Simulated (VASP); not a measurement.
NdTl2P3: single point with PBE

NdTl2P3:

```
CELL_PARAMETERS angstrom
4.56199 0.00000 0.00000
0.00000 4.57910 0.00000
0.00000 0.00000 7.30857
ATOMIC_POSITIONS crystal
Nd 0.50000 0.50000 0.32925
Tl 0.00000 0.50000 0.98836
Tl 0.00000 0.00000 0.53920
P 0.50000 0.00000 0.80839
P 0.50000 0.00000 0.10945
P 0.50000 0.50000 0.72534
```

The cell was generated, and may not be a known phase.

| Quantity | Value |
| --- | --- |
| Program | VASP 6.6.1 |
| Task | single point |
| Functional | PBE |
| Potentials or basis | VASP PAW PBE potentials, release 64 (Nd_3, Tl_d, P), 4f in core |
| Cutoff | 500 eV |
| k mesh | 4 × 4 × 2 |
| Occupations | gaussian, width 0.2 eV |
| Spin | no spin polarisation |
| Dipole correction | no |
| Further INCAR settings | ALGO = Normal; EDIFF = 1e-06; NBANDS = 35 |

```
Pressure               : 0.0 GPa
Largest force          : 0.055 eV/Å
Band gap on the k mesh : zero (bands 26 and 27 overlap by 1.31 eV)
```

Forces in eV/Å, atoms in the order of the input:
```
Nd   0.000  0.000 -0.040
Tl   0.000  0.000 -0.016
Tl   0.000  0.000 -0.002
P    0.000  0.000  0.055
P    0.000  0.000 -0.039
P    0.000  0.000  0.042
```

Stress tensor (GPa, compression positive):
```
 0.19  0.00  0.00
 0.00  0.17  0.00
 0.00  0.00 -0.23
```

Levels at points of the mesh, in eV from the Fermi level:
```tsv
k point	band 22	band 23	band 24	band 25	band 26	band 27	band 28	band 29	band 30	band 31
(0.00, 0.00, 0.00)	-2.62	-2.54	-1.72	-1.50	-0.76	1.05	1.59	1.77	1.87	2.05
(0.50, 0.00, 0.00)	-3.14	-2.13	-1.97	-1.08	0.02	0.64	0.75	1.43	2.52	2.83
(0.00, 0.50, 0.00)	-2.77	-1.86	-1.47	-0.49	-0.45	0.63	0.84	1.16	1.20	1.46
(0.50, 0.50, 0.00)	-3.33	-3.01	-2.25	-2.02	-0.07	0.45	1.48	1.82	2.31	2.91
(0.00, 0.00, 0.50)	-3.70	-2.15	-1.67	-1.31	0.01	0.55	0.88	1.32	2.04	2.19
(0.50, 0.00, 0.50)	-2.57	-2.20	-1.84	-1.35	-0.77	0.37	0.38	1.56	1.71	2.06
(0.00, 0.50, 0.50)	-2.43	-2.05	-1.36	-1.31	-1.03	0.25	1.40	1.59	1.93	2.58
(0.50, 0.50, 0.50)	-4.30	-2.72	-0.88	-0.50	-0.19	0.06	1.15	1.69	2.05	2.57
```

Run time: 57 s on 1 thread of Intel(R) Xeon(R) Platinum 8488C (Sapphire Rapids) (shared host), peak memory 0.29 GiB.

Caveat: the k points lie up to 0.43 Å⁻¹ apart, too coarse for converged energies and pressures of a metal; spin-orbit coupling is left out, which moves the levels of the heavy elements; the 4f electrons are frozen in the core, so they carry no moment and show no levels. Spin polarisation is off, so any magnetic state and its effect on volume and gap are missing.
